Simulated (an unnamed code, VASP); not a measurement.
BaTiO3 in VASP and in the unnamed code

```
Ba Ti O
1.0
     2.84005    1.63971    2.33143
    -2.84005    1.63971    2.33143
     0.00000   -3.27941    2.33143
Ba Ti O
1 1 3
Direct
  0.08857 0.08857 0.08857
  0.51625 0.51625 0.51625
  0.48975 0.48975 0.98016
  0.48975 0.98016 0.48975
  0.98016 0.48975 0.48975
```

Alike in both runs: task single point; functional r2SCAN; k mesh 6 × 6 × 6; occupations gaussian, width 0.05 eV; no spin polarisation.

|  | VASP | unnamed code |
| --- | --- | --- |
| version | VASP 6.6.1 | unnamed code |
| potentials or method | VASP PAW PBE potentials, release 64 (Ba_sv, Ti_sv, O_h) | scalar-relativistic, plane waves, PAW |
| plane-wave cutoff (eV) | 1480 | 500 |
| valence electrons in the cell | 40 | 40 |

The unnamed code gave:

- gap on the k mesh at the Fermi level (eV): 2.77
- least direct gap on the mesh (eV): 3.16
- pressure (GPa): 12.9
- traceless stress, the component that is largest in VASP (GPa): 9.59
- rms of the force components (eV/Å): 1.938

Task: What did VASP give for the same quantities?

Result: gap on the k mesh at the Fermi level (eV): 2.80; least direct gap on the mesh (eV): 3.18; pressure (GPa): 16.1; traceless stress, the component that is largest in VASP (GPa): 10.45; rms of the force components (eV/Å): 2.178.

VASP's potentials were made for PBE, not for r2SCAN. Atom by atom the forces differ by 0.263 eV/Å (rms over components).

Spin-orbit coupling is off throughout.

Time and hardware:

|  | VASP | unnamed code |
| --- | --- | --- |
| wall time | not given | 5.8 s |
| run on | 1 core | 1 thread |
| processor | Intel Xeon 6975P-C (Granite Rapids) | Intel Xeon 6975P-C (Granite Rapids) |
| launch command | `mpirun -np 1 vasp_std > vasp.out` | `dft run input.yaml --threads 1 --pin off --max-ram 2560MiB --backend cpu --events-out ev --progress --plain --runs-dir out` |

Each run was timed once on a host shared with other jobs, which can slow it. A time includes anything else that the run computed. The unnamed code was a development build. These times show the scale of the cost.
